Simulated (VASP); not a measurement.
Input of a VASP 6.6.1 run:

File INCAR:

```
SYSTEM = Nb4N
PREC = Accurate ; ENCUT = 520
EDIFF = 1E-6 ; ISMEAR = 0
SIGMA = 0.1 ; LREAL = .FALSE.
LASPH = .TRUE. ; NELM = 150
ALGO = Normal ; ISIF = 2
LWAVE = .FALSE. ; LCHARG = .TRUE.
ISPIN = 2 ; MAGMOM = 0 0 0 0 3
LORBIT = 11 ; LMAXMIX = 4
LDIPOL = .TRUE. ; IDIPOL = 3
DIPOL = 0.5 0.5 0.348 ; GGA = PE
LELF = .TRUE. ; LVHAR = .TRUE.
LVACPOTAV = .TRUE. ; NBANDS = 40
```

Contents of KPOINTS:

```
regular mesh
0
G
  8 8 1
  0 0 0
```

POSCAR

```
Nb4N
1.0
    3.3111160015      0.0000000000      0.0000000000
    0.0000000000      3.3111160015      0.0000000000
    0.0000000000      0.0000000000     21.7993006655
Nb N
4 1
Direct
    0.5000000000      0.5000000000      0.1834921249
    0.0000000000      0.0000000000      0.2594375887
    0.5000000000      0.5000000000      0.3336918596
    0.0000000000      0.0000000000      0.4036505941
    0.5000000000      0.5000000000      0.5600776306
```

Potentials or basis: VASP PAW PBE potentials, release 64 (Nb_sv, N).

Run with:

```console
$ cat potpaw_PBE.64/Nb_sv/POTCAR potpaw_PBE.64/N/POTCAR > POTCAR
$ mpirun -np 1 vasp_std > vasp.out
```

Question: Estimate the site moments.

Answer: Nb -0.27, +0.03, +0.04, -0.26; N +1.86 μB.

Question: What does it give for the largest force?

Answer: 0.743 eV/Å.

Question: Estimate the net moment.

Answer: 2.11 μB per cell.

Forces in eV/Å, atoms in the order of the input:
```
Nb   0.000  0.000  0.704
Nb   0.000  0.000 -0.743
Nb   0.000  0.000  0.040
Nb   0.000  0.000  0.274
N    0.000  0.000 -0.274
```

Time and hardware: the PBE single point behind this (5 atoms in its input) took 27 min (wall time) on one MPI rank of virtual AMD Turin. The host was shared with other jobs, which can slow a run.
